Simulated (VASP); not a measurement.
A run of VASP 6.6.1 is set up as follows.

Contents of INCAR:

```
SYSTEM = NdBi2S3
ALGO = Normal ; EDIFF = 1E-7
EDIFFG = -0.08 ; ENCUT = 500
GGA = PE ; GGA_COMPAT = .False.
IBRION = 2 ; ISIF = 3
ISMEAR = 0 ; LASPH = .True.
LCHARG = .False. ; LMAXMIX = 6
LREAL = .False. ; LWAVE = .False.
NELM = 200 ; NELMIN = 4
NSW = 36 ; PREC = Accurate
SIGMA = 0.2
```

The input KPOINTS:

```
k-points
0
Gamma
  4 4 2
  0 0 0
```

The input POSCAR:

```
NdBi2S3
1.0
    4.2942967200      0.0000000000      0.0000000000
    0.0000000000      4.2942967200      0.0000000000
    0.0000000000      0.0000000000      9.5259531600
Nd Bi S
1 2 3
Direct
    0.5000000000      0.5000000000      0.0000000000
    0.5000000000      0.5000000000      0.7461290500
    0.5000000000      0.5000000000      0.2538709500
    0.0000000000      0.5000000000      0.0000000000
    0.5000000000      0.0000000000      0.0000000000
    0.0000000000      0.0000000000      0.5000000000
```

Potentials or basis: VASP PAW PBE potentials, release 64 (Nd_3, Bi_d, S), 4f in core.

Launch:

```console
$ cat potpaw_PBE.64/Nd_3/POTCAR potpaw_PBE.64/Bi_d/POTCAR potpaw_PBE.64/S/POTCAR > POTCAR
$ mpirun -np 1 vasp_std > vasp.out
```

Q: Predict the relaxed volume.

A: 43.62 Å³/atom.

Q: What does it give for the relaxed cell?

A: a = 5.199 Å, b = 5.199 Å, c = 9.683 Å, α = 90.00°, β = 90.00°, γ = 90.00°.

Q: Predict the space group after relaxing (to 0.1 Å).

A: P4/mmm (No. 123).

Q: Predict the band gap on the k mesh.

A: Zero (an odd number of electrons rules out a gap without spin polarisation).

Forces in eV/Å, atoms in the order of the input:
```
Nd   0.000  0.000  0.000
Bi   0.000  0.000 -0.074
Bi   0.000  0.000  0.074
S    0.000  0.000  0.000
S    0.000  0.000  0.000
S    0.000  0.000  0.000
```

Caveat: the k points lie up to 0.32 Å⁻¹ apart in the final cell, too coarse for converged energies and pressures of a metal; the volume moved by over 15 % at a fixed basis, so the end points are rough; spin-orbit coupling is left out, which moves the levels of the heavy elements; the 4f electrons are frozen in the core, so they carry no moment and show no levels; an odd number of electrons without spin polarisation forces a metal; a magnetic or distorted state may lie lower; the run has no spin polarisation; the relaxation stopped at a loose force limit of 0.08 eV/Å, so its end isn't a converged minimum. Spin polarisation is off, so any magnetic state and its effect on volume and gap are missing.

Cost: the PBE cell relaxation behind this (6 atoms in its input) needed 32 min of wall time on one MPI rank of AMD EPYC 7R13 (Zen 3). The host was shared with other jobs.
